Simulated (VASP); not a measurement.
# MgO (Fm-3m) in VASP: vibrations by perturbation theory with PBEsol

Aim: the vibrations by perturbation theory of MgO with PBEsol.

Everything below comes from runs of VASP 6.6.1. Logs are shortened: lines on timing, memory, paths and dates and some standing lists are left out, and cuts for length are marked.

## 1. The cell of the first run

The structure is cubic, space group Fm-3m (No. 225). The conventional cell has a = 4.214 Å, b = 4.214 Å, c = 4.214 Å, α = 90.00°, β = 90.00°, γ = 90.00°. Mg (site symmetry m-3m) has 6 O at 2.11 Å within 2.8 Å. O (site symmetry m-3m) has 6 Mg at 2.11 Å within 2.8 Å.

## 2. Vibrations by perturbation theory, PBEsol

File INCAR:

```
SYSTEM = MgO
  ALGO = Normal
  EDIFF = 1E-8
  ENCUT = 600
  GGA = PS
  GGA_COMPAT = .FALSE.
  IBRION = 8
  ISIF = 2
  ISMEAR = 0
  LASPH = .TRUE.
  LCHARG = .FALSE.
  LEPSILON = .TRUE.
  LREAL = .FALSE.
  LWAVE = .FALSE.
  NELM = 120
  NSW = 1
  PREC = Accurate
  SIGMA = 0.01
```

File KPOINTS:

```
k-points
0
G
  10 10 10
  0 0 0
```

File POSCAR:

```
MgO
1.0
    0.0000000000      2.1070840251      2.1070840251
    2.1070840251      0.0000000000      2.1070840251
    2.1070840251      2.1070840251      0.0000000000
Mg O
1 1
Direct
    0.0000000000      0.0000000000      0.0000000000
    0.5000000000      0.5000000000      0.5000000000
```

Potentials or basis: VASP PAW PBE potentials, release 64 (Mg, O).

Launch:

```
> cat potpaw_PBE.64/Mg/POTCAR potpaw_PBE.64/O/POTCAR > POTCAR
> mpirun -np 1 vasp_std > vasp.out
```

OUTCAR:

```text
SYSTEM = MgO
   EDIFF = 1E-8
   ENCUT = 600
   GGA = PS
   IBRION = 8
   ISIF = 2
   ISMEAR = 0
   LASPH = .TRUE.
   LEPSILON = .TRUE.
   LREAL = .FALSE.
   NELM = 120
   NSW = 1
   PREC = Accurate

 ion  position               nearest neighbor table
   1  0.000  0.000  0.000-   2 2.11   2 2.11   2 2.11   2 2.11   2 2.11   2 2.11
   2  0.500  0.500  0.500-   1 2.11   1 2.11   1 2.11   1 2.11   1 2.11   1 2.11

  LATTYP: Found a face centered cubic cell.
 ALAT       =     4.2141680502

  Lattice vectors:

 A1 = (   0.0000000000,   2.1070840251,   2.1070840251)
 A2 = (   2.1070840251,   0.0000000000,   2.1070840251)
 A3 = (   2.1070840251,   2.1070840251,   0.0000000000)

Analysis of symmetry for initial positions (statically):
=====================================================================
 Subroutine PRICEL returns:
 Original cell was already a primitive cell.

 Routine SETGRP: Setting up the symmetry group for a
 face centered cubic supercell.

 Subroutine GETGRP returns: Found 48 space group operations
 (whereof 48 operations were pure point group operations)
 out of a pool of 48 trial point group operations.

The static configuration has the point symmetry O_h .

Analysis of symmetry for dynamics (positions and initial velocities):
=====================================================================
 Subroutine PRICEL returns:
 Original cell was already a primitive cell.

 Routine SETGRP: Setting up the symmetry group for a
 face centered cubic supercell.

 Subroutine GETGRP returns: Found 48 space group operations
 (whereof 48 operations were pure point group operations)
 out of a pool of 48 trial point group operations.

The dynamic configuration has the point symmetry O_h .

 Subroutine INISYM returns: Found 48 space group operations
 (whereof 48 operations are pure point group operations),
 and found     1 'primitive' translations

----------------------------------------------------------------------------------------

                                     Primitive cell

  volume of cell :      18.7101

  direct lattice vectors                    reciprocal lattice vectors
     0.000000000  2.107084025  2.107084025    -0.237294761  0.237294761  0.237294761
     2.107084025  0.000000000  2.107084025     0.237294761 -0.237294761  0.237294761
     2.107084025  2.107084025  0.000000000     0.237294761  0.237294761 -0.237294761

  length of vectors
     2.979866805  2.979866805  2.979866805     0.411006582  0.411006582  0.411006582

  position of ions in fractional coordinates (direct lattice)
     0.000000000  0.000000000  0.000000000
     0.500000000  0.500000000  0.500000000

  ion indices of the primitive-cell ions
   primitive index   ion index
                 1           1
                 2           2

----------------------------------------------------------------------------------------

 KPOINTS: k-points

Automatic generation of k-mesh.
 Grid dimensions read from file:
 generate k-points for:   10   10   10

 Generating k-lattice:

  Cartesian coordinates                     Fractional coordinates (reciprocal lattice)
    -0.023729476  0.023729476  0.023729476     0.100000000  0.000000000  0.000000000
     0.023729476 -0.023729476  0.023729476     0.000000000  0.100000000  0.000000000
     0.023729476  0.023729476 -0.023729476     0.000000000  0.000000000  0.100000000

  Length of vectors
     0.041100658  0.041100658  0.041100658

  Shift w.r.t. Gamma in fractional coordinates (k-lattice)
     0.000000000  0.000000000  0.000000000

 Subroutine IBZKPT returns following result:
 ===========================================

[... 372 lines left out ...]
  energy-cutoff  :      600.00
  volume of cell :       18.71
      direct lattice vectors                 reciprocal lattice vectors
     0.000000000  2.107084025  2.107084025    -0.237294761  0.237294761  0.237294761
     2.107084025  0.000000000  2.107084025     0.237294761 -0.237294761  0.237294761
     2.107084025  2.107084025  0.000000000     0.237294761  0.237294761 -0.237294761

 POSITION                                       TOTAL-FORCE (eV/Angst)
 -----------------------------------------------------------------------------------
      0.00000      0.00000      0.00000        -0.000000     -0.000000      0.000000
      2.10708      2.10708      2.10708         0.000000      0.000000     -0.000000
 -----------------------------------------------------------------------------------
    total drift:                               -0.000000     -0.000000      0.000000

  FREE ENERGIE OF THE ION-ELECTRON SYSTEM (eV)
  ---------------------------------------------------
  free  energy   TOTEN  =       -12.5154464192 eV

  energy  without entropy=      -12.5154464192  energy(sigma->0) =      -12.51544642

 HEAD OF MICROSCOPIC STATIC DIELECTRIC TENSOR (INDEPENDENT PARTICLE, excluding Hartree and local field effects)
 ------------------------------------------------------
           3.254806     0.000000     0.000000
          -0.000000     3.254806     0.000000
           0.000000    -0.000000     3.254806
 ------------------------------------------------------

 Free energy of the ion-electron system (eV)
  ---------------------------------------------------
  ---------------------------------------------------
  free energy    TOTEN  =        -0.12211260 eV

  energy without entropy =       -0.12211260

------------------------ aborting loop because EDIFF is reached ----------------------------------------

--------------------------------------- Ionic step        2  -------------------------------------------

------------------------ aborting loop because EDIFF is reached ----------------------------------------

--------------------------------------- Ionic step        3  -------------------------------------------

------------------------ aborting loop because EDIFF is reached ----------------------------------------

 PIEZOELECTRIC TENSOR FIELD DIRECTION 3  (e Angst)
 -----------------------------------------------------------------------------
    -0.00015  0.00000 -0.00000           ( -0.00001  0.00000 -0.00000)
     0.00000 -0.00015  0.00000           (  0.00000 -0.00001  0.00000)
    -0.00000 -0.00000 -0.00018           ( -0.00000  0.00000 -0.00001)

 PIEZOELECTRIC TENSOR FIELD DIRECTION 3  (C/m^2)
 -----------------------------------------------------------------------------
    -0.00013  0.00000 -0.00000
     0.00000 -0.00013  0.00000
    -0.00000 -0.00000 -0.00015

--------------------------------------- Ionic step        4  -------------------------------------------

------------------------ aborting loop because EDIFF is reached ----------------------------------------

[... ionic steps 5 to 6 ...]

--------------------------------------- Ionic step        7  -------------------------------------------

 Free energy of the ion-electron system (eV)
  ---------------------------------------------------
  ---------------------------------------------------
  free energy    TOTEN  =        -0.35791691 eV

  energy without entropy =       -0.35791691

------------------------ aborting loop because EDIFF is reached ----------------------------------------

 INTERNAL STRAIN TENSOR  FOR ION    2  DIRECTION 1   (eV/Angst):
 -----------------------------------------------------------------------------
    -0.00469 -0.00000  0.00000
     0.00000  0.00703 -0.00000
     0.00000 -0.00000  0.00703

 MACROSCOPIC STATIC DIELECTRIC TENSOR (including local field effects in DFT)
 ------------------------------------------------------
           3.168166    -0.000000     0.000000
           0.000000     3.168166     0.000000
          -0.000000     0.000000     3.168166
 ------------------------------------------------------

 PIEZOELECTRIC TENSOR (including local field effects)  for field in x, y, z        (e  Angst)
          XX          YY          ZZ          XY          YZ          ZX
  --------------------------------------------------------------------------------
  x     0.00000     0.00000     0.00000     0.00000     0.00000     0.00000
  y     0.00000     0.00000     0.00000     0.00000     0.00000     0.00000
  z     0.00000     0.00000     0.00000     0.00000     0.00000     0.00000

 PIEZOELECTRIC TENSOR (including local field effects)  for field in x, y, z        (C/m^2)
          XX          YY          ZZ          XY          YZ          ZX
  --------------------------------------------------------------------------------
  x     0.00000     0.00000     0.00000     0.00000     0.00000     0.00000
  y     0.00000     0.00000     0.00000     0.00000     0.00000     0.00000
  z     0.00000     0.00000     0.00000     0.00000     0.00000     0.00000

 BORN EFFECTIVE CHARGES (including local field effects) (in |e|, cummulative output)
 ---------------------------------------------------------------------------------
 ion    1
    1     1.96646    -0.00000     0.00000
    2     0.00000     1.96646    -0.00000
    3    -0.00000    -0.00000     1.96646
 ion    2
    1    -1.96646     0.00000    -0.00000
    2    -0.00000    -1.96646     0.00000
    3     0.00000     0.00000    -1.96646

 INTERNAL STRAIN TENSOR FOR ION    2 for displacements in x,y,z  (eV/Angst):
          X           Y           Z          XY          YZ          ZX
  --------------------------------------------------------------------------------
  x     0.00000     0.00000     0.00000     0.00000     0.00000     0.00000
  y     0.00000     0.00000     0.00000     0.00000     0.00000     0.00000
  z     0.00000     0.00000     0.00000     0.00000     0.00000     0.00000

 SECOND DERIVATIVES (NOT SYMMETRIZED)
 ------------------------------------
               1X          1Y          1Z          2X          2Y          2Z
  1X    -5.385011    0.000000    0.000000    5.385011    0.000000    0.000000
  1Y     0.000000   -5.385011    0.000000    0.000000    5.385011    0.000000
  1Z     0.000000    0.000000   -5.385011    0.000000    0.000000    5.385011
  2X     5.408841    0.000000    0.000000   -5.408841    0.000000    0.000000
  2Y     0.000000    5.408841    0.000000    0.000000   -5.408841    0.000000
  2Z     0.000000    0.000000    5.408841    0.000000    0.000000   -5.408841

 Eigenvectors and eigenvalues of the dynamical matrix
 ----------------------------------------------------

   1 f  =   11.694849 THz    73.480905 2PiTHz  390.098179 cm-1    48.365988 meV
             X         Y         Z           dx          dy          dz
      0.000000  0.000000  0.000000    -0.629219    0.000000    0.000000
      2.107084  2.107084  2.107084     0.777228    0.000000    0.000000
[... 21 lines left out ...]
   6 f/i=    0.012627 THz     0.079338 2PiTHz    0.421192 cm-1     0.052221 meV
             X         Y         Z           dx          dy          dz
      0.000000  0.000000  0.000000    -0.777228    0.000000    0.000000
      2.107084  2.107084  2.107084    -0.629219    0.000000    0.000000

--------------------------------------------------------------------------------------------------------

 MACROSCOPIC STATIC DIELECTRIC TENSOR IONIC CONTRIBUTION
 ------------------------------------------------------
           6.929713    -0.000000    -0.000000
          -0.000000     6.929713    -0.000000
          -0.000000    -0.000000     6.929713
 ------------------------------------------------------

 ELASTIC MODULI CONTR FROM IONIC RELAXATION (kBar)
 Direction    XX          YY          ZZ          XY          YZ          ZX
 --------------------------------------------------------------------------------
 XX           0.0000      0.0000      0.0000      0.0000      0.0000      0.0000
 YY           0.0000      0.0000      0.0000      0.0000      0.0000      0.0000
 ZZ           0.0000      0.0000      0.0000      0.0000      0.0000      0.0000
 XY           0.0000      0.0000      0.0000      0.0000      0.0000      0.0000
 YZ           0.0000      0.0000      0.0000      0.0000      0.0000      0.0000
 ZX           0.0000      0.0000      0.0000      0.0000      0.0000      0.0000
 --------------------------------------------------------------------------------

 PIEZOELECTRIC TENSOR IONIC CONTR  for field in x, y, z        (C/m^2)
          XX          YY          ZZ          XY          YZ          ZX
  --------------------------------------------------------------------------------
  x     0.00000     0.00000     0.00000     0.00000     0.00000     0.00000
  y     0.00000     0.00000     0.00000     0.00000     0.00000     0.00000
  z     0.00000     0.00000     0.00000     0.00000     0.00000     0.00000
```

Run time: 2.2 min. Hardware: 1 thread of Intel Xeon (Emerald Rapids), shared host; peak memory 0.2 GiB.

What came out:

```yaml
Electronic_dielectric_tensor_diagonal: 3.17
Born_charges_mean_of_the_diagonal: Mg +1.97; O -1.97 e
Highest_phonon_frequency_at_Γ_LO-TO_splitting_left_out: 390 cm⁻¹
```

Phonon frequencies in cm⁻¹ (negative: imaginary):
```csv
q point,frequencies
"(0.000, 0.000, 0.000)",0 0 0 390 390 390
```

Electronic dielectric tensor:
```
3.17 0.00 0.00
0.00 3.17 0.00
0.00 0.00 3.17
```

Born effective charge tensors (e):
atom 1, Mg
```
1.97 0.00 0.00
0.00 1.97 0.00
0.00 0.00 1.97
```
atom 2, O
```
-1.97  0.00  0.00
 0.00 -1.97  0.00
 0.00  0.00 -1.97
```
